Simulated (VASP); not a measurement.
Here is a VASP 6.6.1 calculation.

File INCAR:

```
PREC = Accurate
ENCUT = 520
EDIFF = 1E-6
ISMEAR = 0
SIGMA = 0.1
LREAL = F
LASPH = T
NELM = 100
ALGO = Normal
ISIF = 2
LWAVE = F
LCHARG = T
GGA = PE
LELF = T
LVHAR = T
NBANDS = 26
```

KPOINTS

```
regular mesh
0
Gamma
  12 12 12
```

POSCAR

```
TaSi6
1.0
    2.1957571121      1.2677209598      6.3392414275
   -2.1957571121      1.2677209598      6.3392414275
    0.0000000000     -2.5354419195      6.3392414275
Ta Si
1 6
Direct
    0.0000000000      0.0000000000      0.0000000000
    0.2811484118      0.2811484118      0.2811484118
    0.5887626093      0.5887626093      0.5887626093
    0.8565374600      0.8565374600      0.8565374600
    0.1434625400      0.1434625400      0.1434625400
    0.4112373907      0.4112373907      0.4112373907
    0.7188515882      0.7188515882      0.7188515882
```

Potentials or basis: VASP PAW PBE potentials, release 64 (Ta_pv, Si).

Launch:

```bash
$ cat potpaw_PBE.64/Ta_pv/POTCAR potpaw_PBE.64/Si/POTCAR > POTCAR
$ mpirun -np 1 vasp_std > vasp.out
```

(1) What does it give for the band gap on the k mesh?

(2) What does it give for the pressure?

(3) Estimate the largest force.

Results:

(1) zero (an odd number of electrons rules out a gap without spin polarisation).

(2) 0.0 GPa.

(3) 0.007 eV/Å.

Caveat: spin-orbit coupling is left out, which moves the levels of the heavy elements; an odd number of electrons without spin polarisation forces a metal; a magnetic or distorted state may lie lower.

The PBE single point behind this (7 atoms in its input) took 18 min (wall time) on one MPI rank of Intel Xeon Platinum 8488C (Sapphire Rapids). The host was shared, so the time is rough.
